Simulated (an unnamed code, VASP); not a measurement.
**W: VASP beside the unnamed code**

The input INCAR:

```
SYSTEM = W
PREC = Accurate ; ENCUT = 500
EDIFF = 1E-7 ; ISMEAR = 0
SIGMA = 0.1 ; LREAL = .FALSE.
LASPH = .TRUE. ; NELM = 120
ALGO = Normal ; ISIF = 3
LWAVE = .FALSE. ; LCHARG = .FALSE.
GGA = PS ; IBRION = 2
NSW = 90 ; EDIFFG = -0.04
GGA_COMPAT = .FALSE. ; NELMIN = 4
```

File KPOINTS:

```
Automatic mesh
0
G
  8 8 8
  0 0 0
```

POSCAR

```
W
1.0
   -1.5784345430      1.5784345430      1.5784345430
    1.5784345430     -1.5784345430      1.5784345430
    1.5784345430      1.5784345430     -1.5784345430
W
1
Direct
    0.0000000000      0.0000000000      0.0000000000
```

Input for the unnamed code:

```yaml
crystal:
  lattice:
    - [-1.578434543, 1.578434543, 1.578434543]
    - [1.578434543, -1.578434543, 1.578434543]
    - [1.578434543, 1.578434543, -1.578434543]
  atoms:
    - { symbol: W, position: [0.0, 0.0, 0.0] }
basis:
  ecutwfc: 420
kpoints:
  mp_grid: { grid: [8, 8, 8] }
hamiltonian:
  xc: pbesol
scf:
  occupations: { method: gaussian, width: 0.1 }
  lower_state_search: "off"
output:
  forces: true
  stress: true
  eigenvalues: true
relax:
  adjacent_minimum: "off"
  f_tol: 0.04
  max_steps: 70
  cell: { stress_tol: 0.4 }
```

Alike in both runs: task relaxation of cell and atoms; functional PBEsol; k mesh 8 × 8 × 8; occupations gaussian, width 0.1 eV; no spin polarisation.

|  | VASP | unnamed code |
| --- | --- | --- |
| version | VASP 6.6.1 | unnamed code |
| potentials or method | VASP PAW PBE potentials, release 64 (W_sv) | scalar-relativistic, plane waves, PAW |
| plane-wave cutoff (eV) | 500 | 420 |
| valence electrons in the cell | 14 | 14 |

```csv
,VASP,unnamed code,unnamed code less VASP
"gap on the k mesh at the Fermi level, each at its own relaxed structure (eV)",none,none,-
relaxed volume (Å³/atom),15.73,15.73,0.000
relaxed length of the cell vector where the two differ most in proportion (Å),2.734,2.734,0.0000
```

VASP's potentials were made for PBE, not for PBEsol. A gap of «none» marks a metal or a gap that the smearing closes.

Neither program's run includes spin-orbit coupling. Noted on VASP's run: the relaxation stopped at its first step, so nothing moved.
